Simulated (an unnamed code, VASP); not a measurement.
# Two plane-wave programs on MgSi7O15

```xyz
23
Lattice="0.0000 5.0814 7.0944 5.0814 0.0000 7.0944 5.0814 5.0814 0.0000" Properties=species:S:1:pos:R:3 pbc="T T T"
Si    3.4868    3.6067    3.5157
Si    8.4565    8.5507   10.5608
Si    5.0243    0.8133    4.0552
Si    3.7827    6.0102    5.3012
Si    5.8795    3.7088    9.0543
Si    5.9057    9.3969    8.8766
Si    1.4012    1.6533   -0.1745
Mg    5.2775    6.5206    7.5701
O     4.4383    4.4625    2.5280
O     4.3979    3.1197    9.3223
O     5.8447    6.3127   12.5292
O     3.2047    4.5300    4.8274
O     9.2264    9.6622   11.5182
O     6.2160    3.2201    7.4930
O     5.9802    8.1817    7.8827
O     0.9314    0.6968    1.0357
O     5.6579    5.3935    9.5130
O     2.0291    3.2205    2.8780
O     7.0789    9.2314   10.0483
O     5.3028    5.9649    5.7411
O     3.0268    6.4858    6.7451
O     4.1842    2.1434    3.7200
O     8.2856    7.1386   11.3330
```

Alike in both runs: task single point; functional r2SCANh; k mesh 1 × 1 × 1; occupations fermi-dirac, width 0.01 eV; no spin polarisation.

|  | VASP | unnamed code |
| --- | --- | --- |
| version | VASP 6.6.1 | unnamed code |
| potentials or method | VASP PAW PBE potentials, release 64 (Si, Mg, O) | plane-wave PAW DFT |
| plane-wave cutoff (eV) | 580 | 500 |
| valence electrons in the cell | 120 | 128 |

```tsv
	VASP	unnamed code	unnamed code less VASP
gap on the k mesh at the Fermi level (eV)	5.20	5.20	+0.005
rms of the force components (eV/Å)	0.217	0.229	+0.0126
```

VASP's potentials were made for PBE, not for r2SCANh. Atom by atom the forces differ by 0.034 eV/Å (rms over components). The functional is the same, so the differences come from potentials, cutoffs and numerics. VASP's potentials hold 120 valence electrons a cell and the unnamed code's 128, so a difference there can come from the potentials and not from the codes.

How long it took:

|  | VASP | unnamed code |
| --- | --- | --- |
| wall time | not given | 19 s |
| run on | 1 core | 8 threads |
| processor | Intel Xeon 8259CL | Intel Xeon at 2.5 GHz (Skylake/Cascade Lake) |
| launch command | `mpirun -np 1 vasp_gam > vasp.out` | `dft run input.yaml --threads 8 --pin off --max-ram 19783MiB --backend cpu --events-out ev --progress --plain --runs-dir out` |

Each time is that of a single run on a shared host, so it is rough. A time includes anything else that the run computed. The unnamed code was a development build.
